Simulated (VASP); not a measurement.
# Si31C35 (a cell with a defect) in VASP: single point with LDA

Aim: the single point of Si31C35 (a cell with a defect) with LDA.

All numbers are computed with VASP 6.6.1; they aren't measurements. Logs are shortened: lines on timing, memory, paths and dates and some standing lists are left out, and cuts for length are marked.

## Step 1: The cell of the first run

The cell holds a defect, 66 atoms: a = 8.658 Å, b = 8.658 Å, c = 8.658 Å, α = 90.00°, β = 90.00°, γ = 90.00°.

## Step 2: Single point, LDA

INCAR

```
SYSTEM = Si31C35
ALGO = Normal ; EDIFF = 1E-6
ENCUT = 520 ; GGA_COMPAT = .False.
ISIF = 2 ; ISMEAR = 0
LASPH = .True. ; LCHARG = .False.
LREAL = Auto ; LWAVE = .False.
NBANDS = 171 ; NELM = 120
PREC = Accurate ; SIGMA = 0.01
```

KPOINTS

```
k-points
0
Gamma
  2 2 2
  0 0 0
```

POSCAR

```
Si31C35
1.0
    8.6580400583      0.0000000000      0.0000000000
    0.0000000000      8.6580400583      0.0000000000
    0.0000000000      0.0000000000      8.6580400583
C Si
35 31
Direct
    0.0000000000     -0.0771294631      0.0000000000
    0.1523138894      0.1483275556      0.1523138894
    0.1222055170      0.1228895089      0.6280703645
    0.1280153766      0.6176576184      0.1280153766
    0.1248363254      0.6235084902      0.6245188812
    0.6280703645      0.1228895089      0.1222055170
    0.6204322129      0.1249523868      0.6204322129
    0.6245188812      0.6235084902      0.1248363254
    0.6234809608      0.6255537235      0.6234809608
    0.1273473563      0.3783473536      0.3821921047
    0.1245876977      0.3730727531      0.8754123023
    0.1257847169      0.8735525605      0.3747033943
    0.1162962713      0.8531998279      0.8837037287
    0.6256957134      0.3745886853      0.3743042866
    0.6178078953      0.3783473536      0.8726526437
    0.6287737955      0.8749188194      0.3712262045
    0.6252966057      0.8735525605      0.8742152831
    0.3795677871      0.1249523868      0.3795677871
    0.3719296355      0.1228895089      0.8777944830
    0.3765190392      0.6255537235      0.3765190392
    0.3754811188      0.6235084902      0.8751636746
    0.8777944830      0.1228895089      0.3719296355
    0.8476861106      0.1483275556      0.8476861106
    0.8751636746      0.6235084902      0.3754811188
    0.8719846234      0.6176576184      0.8719846234
    0.3821921047      0.3783473536      0.1273473563
    0.3743042866      0.3745886853      0.6256957134
    0.3747033943      0.8735525605      0.1257847169
    0.3712262045      0.8749188194      0.6287737955
    0.8754123023      0.3730727531      0.1245876977
    0.8726526437      0.3783473536      0.6178078953
    0.8837037287      0.8531998279      0.1162962713
    0.8742152831      0.8735525605      0.6252966057
    0.0523714523      0.0739725073      0.0523714523
   -0.0523714523      0.0739725073     -0.0523714523
    0.0000000000     -0.0019407626      0.5000000000
    0.0000000000      0.4980069653      0.0000000000
    0.0000000000      0.5022512598      0.5000000000
    0.5000000000     -0.0019407626      0.0000000000
    0.5000000000     -0.0016756601      0.5000000000
    0.5000000000      0.5022512598      0.0000000000
    0.5000000000      0.4989391081      0.5000000000
    0.0024995292      0.2580632509      0.2586690528
   -0.0024995292      0.2580632509      0.7413309472
    0.0034548557      0.7418329907      0.2521002565
   -0.0034548557      0.7418329907      0.7478997435
    0.5032944114      0.2480113815      0.2505781072
    0.4967055886      0.2480113815      0.7494218928
    0.5015349044      0.7489786310      0.2500095738
    0.4984650956      0.7489786310      0.7499904262
    0.2586659142     -0.0010501023      0.2586659142
    0.2405540474     -0.0041961664      0.7594459526
    0.2535490269      0.4979083631      0.2535490269
    0.2497120053      0.4996378786      0.7502879947
    0.7594459526     -0.0041961664      0.2405540474
    0.7413340858     -0.0010501023      0.7413340858
    0.7502879947      0.4996378786      0.2497120053
    0.7464509731      0.4979083631      0.7464509731
    0.2586690528      0.2580632509      0.0024995292
    0.2505781072      0.2480113815      0.5032944114
    0.2521002565      0.7418329907      0.0034548557
    0.2500095738      0.7489786310      0.5015349044
    0.7413309472      0.2580632509     -0.0024995292
    0.7494218928      0.2480113815      0.4967055886
    0.7478997435      0.7418329907     -0.0034548557
    0.7499904262      0.7489786310      0.4984650956
```

Potentials or basis: VASP PAW LDA potentials, release 64 (C, Si).

Run with:

```console
$ cat potpaw_LDA.64/C/POTCAR potpaw_LDA.64/Si/POTCAR > POTCAR
$ mpirun -np 1 vasp_std > vasp.out
```

OUTCAR:

```text
SYSTEM = Si31C35
   EDIFF = 1E-6
   ENCUT = 520
   ISIF = 2
   ISMEAR = 0
   LASPH = .True.
   LREAL = Auto
   NELM = 120
   PREC = Accurate

 ion  position               nearest neighbor table
   1  0.000  0.923  0.000-  34 1.46  35 1.46  13 1.55  32 1.55
   2  0.152  0.148  0.152-  34 1.38  51 1.84  43 1.85  59 1.85
   3  0.122  0.123  0.628-  44 1.87  36 1.88  52 1.89  60 1.89
   4  0.128  0.618  0.128-  53 1.85  45 1.86  61 1.86  37 1.88
   5  0.125  0.624  0.625-  46 1.85  38 1.85  62 1.87  54 1.87
   6  0.628  0.123  0.122-  63 1.87  39 1.88  55 1.89  47 1.89
[... 25 lines left out ...]
  32  0.884  0.853  0.116-   1 1.55  45 1.84  65 1.84  55 1.96
  33  0.874  0.874  0.625-  56 1.87  36 1.88  66 1.88  46 1.88
  34  0.052  0.074  0.052-  35 1.28   2 1.38   1 1.46  43 2.43  59 2.43  51 2.61
  35  0.948  0.074  0.948-  34 1.28  23 1.38   1 1.46  44 2.43  63 2.43  56 2.61
  36  0.000  0.998  0.500-   3 1.88  22 1.88  12 1.88  33 1.88  62 3.06  66 3.06  51 3.06  56 3.06
                            55 3.06  52 3.06  64 3.06  60 3.06  43 3.07  44 3.07  45 3.09  46 3.09
  37  0.000  0.498  0.000-  11 1.87  30 1.87  25 1.88   4 1.88  45 3.04  46 3.04  61 3.04  65 3.04
                            59 3.05  43 3.05  63 3.05  44 3.05  54 3.06  57 3.06  53 3.10  58 3.10
  38  0.000  0.502  0.500-  10 1.85  31 1.85  24 1.85   5 1.85  43 2.97  44 2.97  45 2.99  46 2.99
                            62 3.04  66 3.04  54 3.06  57 3.06  53 3.06  58 3.06  64 3.09  60 3.09
  39  0.500  0.998  0.000-   6 1.88  19 1.88  17 1.88  28 1.88  49 3.06  50 3.06  51 3.06  56 3.06
                            55 3.06  52 3.06  47 3.06  48 3.06  59 3.07  63 3.07  61 3.09  65 3.09
  40  0.500  0.998  0.500-   7 1.84  18 1.84  16 1.90  29 1.90  51 2.95  56 2.95  47 3.06  48 3.06
                            60 3.06  64 3.06  49 3.06  62 3.06  50 3.06  66 3.06
  41  0.500  0.502  0.000-  15 1.85  26 1.85  21 1.85   8 1.85  59 2.97  63 2.97  61 2.99  65 2.99
                            49 3.04  50 3.04  54 3.06  57 3.06  53 3.06  58 3.06  47 3.09  48 3.09
  42  0.500  0.499  0.500-   9 1.87  20 1.87  14 1.88  27 1.88  58 3.02  53 3.02  49 3.06  50 3.06
                            62 3.06  66 3.06  60 3.06  47 3.06  64 3.06  48 3.06  57 3.06  54 3.06
  43  0.002  0.258  0.259-  10 1.84   2 1.85  22 1.87  30 1.88  34 2.43  38 2.97  53 3.01  64 3.01
                            60 3.02  57 3.02  37 3.05  36 3.07  55 3.10  59 3.14
  44  0.998  0.258  0.741-  31 1.84  23 1.85   3 1.87  11 1.88  35 2.43  38 2.97  58 3.01  60 3.01
[... 31 lines left out ...]
  60  0.251  0.248  0.503-  27 1.86  10 1.87  18 1.88   3 1.89  44 3.01  48 3.01  43 3.02  51 3.02
                            54 3.05  40 3.06  53 3.06  42 3.06  36 3.06  38 3.09  47 3.09  52 3.11
  61  0.252  0.742  0.003-  13 1.84  21 1.85   4 1.86  28 1.88  41 2.99  53 3.02  54 3.03  37 3.04
                            49 3.04  45 3.04  52 3.05  50 3.06  39 3.09  46 3.13  51 3.14
  62  0.250  0.749  0.502-   5 1.87  29 1.87  20 1.87  12 1.88  51 3.02  45 3.04  38 3.04  50 3.04
                            54 3.05  53 3.06  36 3.06  40 3.06  46 3.06  42 3.06  49 3.08  52 3.09
  63  0.741  0.258  0.998-  15 1.84  23 1.85   6 1.87  30 1.88  35 2.43  41 2.97  58 3.01  47 3.01
                            48 3.02  57 3.02  37 3.05  39 3.07  55 3.10  44 3.14
  64  0.749  0.248  0.497-  14 1.86  31 1.87   7 1.88  22 1.89  43 3.01  47 3.01  44 3.02  56 3.02
                            57 3.05  40 3.06  58 3.06  42 3.06  36 3.06  38 3.09  48 3.09  55 3.11
  65  0.748  0.742  0.997-  32 1.84   8 1.85  25 1.86  17 1.88  41 2.99  58 3.02  57 3.03  37 3.04
                            50 3.04  46 3.04  55 3.05  49 3.06  39 3.09  45 3.13  56 3.14
  66  0.750  0.749  0.498-  24 1.87  16 1.87   9 1.87  33 1.88  56 3.02  46 3.04  38 3.04  49 3.04
                            57 3.05  58 3.06  36 3.06  40 3.06  45 3.06  42 3.06  50 3.08  55 3.09

[... 272 lines left out ...]
   IVDW    =     0    specifies the selected vdW correction
   LEPSILON=     F    determine dielectric tensor
   LRPA    =     F    only Hartree local field effects (RPA)
 non-spin polarized calculation
 Gauss-broadening in eV      SIGMA  =   0.01
  energy-cutoff  :      520.00
  volume of cell :      649.02
 maximum number of plane-waves:     17592
   NGX = 33   NGY = 33   NGZ = 33

 number of electron     264.0000014 magnetization

 Free energy of the ion-electron system (eV)
  ---------------------------------------------------
  ext. energy  EPLUGINS =         0.00000000
  ---------------------------------------------------
  free energy    TOTEN  =      -549.63861275 eV

  energy without entropy =     -549.63861275  energy(sigma->0) =     -549.63861275

 E-fermi :   8.8286     XC(G=0): -11.7150

 val. band max:        8.7710312656   @ k =   0.5000   0.0000   0.5000
 cond. band min:       9.7899709080   @ k =   0.0000   0.0000   0.0000
 fundamental gap:      1.0189396423
 Fermi energy:         8.8286422529

 k-point     1 :       0.0000    0.0000    0.0000
  band No.  band energies     occupation
      1     -10.0810      2.00000
      2      -7.0898      2.00000
      3      -6.3273      2.00000
      4      -6.1905      2.00000
      5      -5.6091      2.00000
      6      -5.5801      2.00000
[... 871 lines left out ...]
    143      11.9283      0.00000
    144      11.9450      0.00000
 [bands above 144 left out]

------------------------ aborting loop because EDIFF is reached ----------------------------------------

  FORCE on cell =-STRESS in cart. coord.  units (eV):
  Direction    XX          YY          ZZ          XY          YZ          ZX
  --------------------------------------------------------------------------------------
  -------------------------------------------------------------------------------------
  Total       13.2951877     26.1783286     13.2951877      0.0000000      0.0000000     17.5591802
  in kB       32.8205824     64.6239836     32.8205824      0.0000000      0.0000000     43.3467006
  external PRESSURE =      43.4217162 kB  Pullay stress =       0.0000000 kB

 VOLUME and BASIS-vectors are now :
 -----------------------------------------------------------------------------
  energy-cutoff  :      520.00
  volume of cell :      649.02
      direct lattice vectors                 reciprocal lattice vectors
     8.658040058  0.000000000  0.000000000     0.115499581  0.000000000  0.000000000
     0.000000000  8.658040058  0.000000000     0.000000000  0.115499581  0.000000000
     0.000000000  0.000000000  8.658040058     0.000000000  0.000000000  0.115499581

 POSITION                                       TOTAL-FORCE (eV/Angst)
 -----------------------------------------------------------------------------------
      0.00000      7.99025      0.00000        -0.000000     -0.111346     -0.000000
      1.31874      1.28423      1.31874         0.019546      0.012226      0.019546
      1.05806      1.06398      5.43786        -0.005610     -0.001461      0.003263
      1.10836      5.34770      1.10836         0.004438     -0.001135      0.004438
      1.08084      5.39836      5.40711        -0.001341     -0.001732     -0.001171
      5.43786      1.06398      1.05806         0.003263     -0.001461     -0.005610
[... 58 lines left out ...]
      6.47535      6.42282      8.62813        -0.003971     -0.001676      0.002917
      6.49345      6.48469      4.31573        -0.002466     -0.001502      0.001721
 -----------------------------------------------------------------------------------
    total drift:                                0.000001      0.038399      0.000003

  FREE ENERGIE OF THE ION-ELECTRON SYSTEM (eV)
  ---------------------------------------------------
  free  energy   TOTEN  =      -549.6386127501 eV

  energy  without entropy=     -549.6386127501  energy(sigma->0) =     -549.63861275
```

Wall time 11 min (1 thread of Intel Xeon Platinum 8559C (Emerald Rapids), shared host); peak memory 0.69 GiB.

What came out:

```
Free energy            : -549.6386 eV
Pressure               : 4.3 GPa
Largest force          : 0.111 eV/Å
Band gap on the k mesh : 1.02 eV
```

Forces in eV/Å, atoms in the order of the input:
```
C    0.000 -0.111  0.000
C    0.020  0.012  0.020
C   -0.006 -0.001  0.003
C    0.004 -0.001  0.004
C   -0.001 -0.002 -0.001
C    0.003 -0.001 -0.006
C   -0.005 -0.002 -0.005
C   -0.001 -0.002 -0.001
C   -0.001  0.002 -0.001
C    0.004  0.005  0.005
C    0.002 -0.010 -0.002
C   -0.001 -0.004 -0.004
C    0.015  0.006 -0.015
C    0.000  0.001  0.000
C   -0.005  0.005 -0.004
C    0.001 -0.001 -0.001
C    0.004 -0.004  0.001
C    0.005 -0.002  0.005
C   -0.003 -0.001  0.006
C    0.001  0.002  0.001
C    0.001 -0.002  0.001
C    0.006 -0.001 -0.003
C   -0.020  0.012 -0.020
C    0.001 -0.002  0.001
C   -0.004 -0.001 -0.004
C    0.005  0.005  0.004
C    0.000  0.001  0.000
C   -0.004 -0.004 -0.001
C   -0.001 -0.001  0.001
C   -0.002 -0.010  0.002
C   -0.004  0.005 -0.005
C   -0.015  0.006  0.015
C    0.001 -0.004  0.004
C    0.053  0.056  0.053
C   -0.053  0.056 -0.053
Si   0.000  0.009  0.000
Si   0.000  0.005  0.000
Si   0.000 -0.006  0.000
Si   0.000  0.009  0.000
Si   0.000  0.003  0.000
Si   0.000 -0.006  0.000
Si   0.000  0.001  0.000
Si  -0.001  0.000  0.001
Si   0.001  0.000 -0.001
Si  -0.003 -0.002  0.004
Si   0.003 -0.002 -0.004
Si  -0.004  0.000  0.001
Si   0.004  0.000 -0.001
Si  -0.002 -0.002  0.002
Si   0.002 -0.002 -0.002
Si   0.001  0.001  0.001
Si  -0.002 -0.002  0.002
Si   0.001 -0.003  0.001
Si   0.002  0.002 -0.002
Si   0.002 -0.002 -0.002
Si  -0.001  0.001 -0.001
Si  -0.002  0.002  0.002
Si  -0.001 -0.003 -0.001
Si   0.001  0.000 -0.001
Si   0.001  0.000 -0.004
Si   0.004 -0.002 -0.003
Si   0.002 -0.002 -0.002
Si  -0.001  0.000  0.001
Si  -0.001  0.000  0.004
Si  -0.004 -0.002  0.003
Si  -0.002 -0.002  0.002
```

Stress tensor (GPa, compression positive):
```
3.28 0.00 4.33
0.00 6.46 0.00
4.33 0.00 3.28
```

Levels at points of the mesh, in eV from the valence-band top:
| k point | band 128 | band 129 | band 130 | band 131 | band 132 | band 133 | band 134 | band 135 | band 136 | band 137 |
| --- | --- | --- | --- | --- | --- | --- | --- | --- | --- | --- |
| (0.00, 0.00, 0.00) | -1.06 | -0.91 | -0.48 | -0.44 | -0.41 | 1.02 | 1.20 | 1.67 | 3.27 | 3.32 |
| (0.50, 0.00, 0.00) | -1.19 | -1.11 | -0.82 | -0.80 | -0.19 | 1.50 | 2.38 | 2.46 | 2.51 | 2.72 |
| (0.00, 0.50, 0.00) | -1.23 | -1.23 | -1.09 | -0.40 | -0.03 | 1.52 | 1.90 | 2.48 | 2.61 | 2.76 |
| (0.50, 0.50, 0.00) | -0.71 | -0.69 | -0.66 | -0.46 | -0.12 | 2.47 | 2.54 | 2.63 | 3.01 | 3.02 |
| (0.50, 0.00, 0.50) | -0.89 | -0.72 | -0.64 | -0.37 | 0.00 | 2.46 | 2.48 | 2.56 | 2.88 | 3.03 |
| (0.50, 0.50, 0.50) | -1.04 | -1.02 | -0.86 | -0.57 | -0.32 | 2.71 | 2.93 | 2.99 | 3.02 | 3.04 |
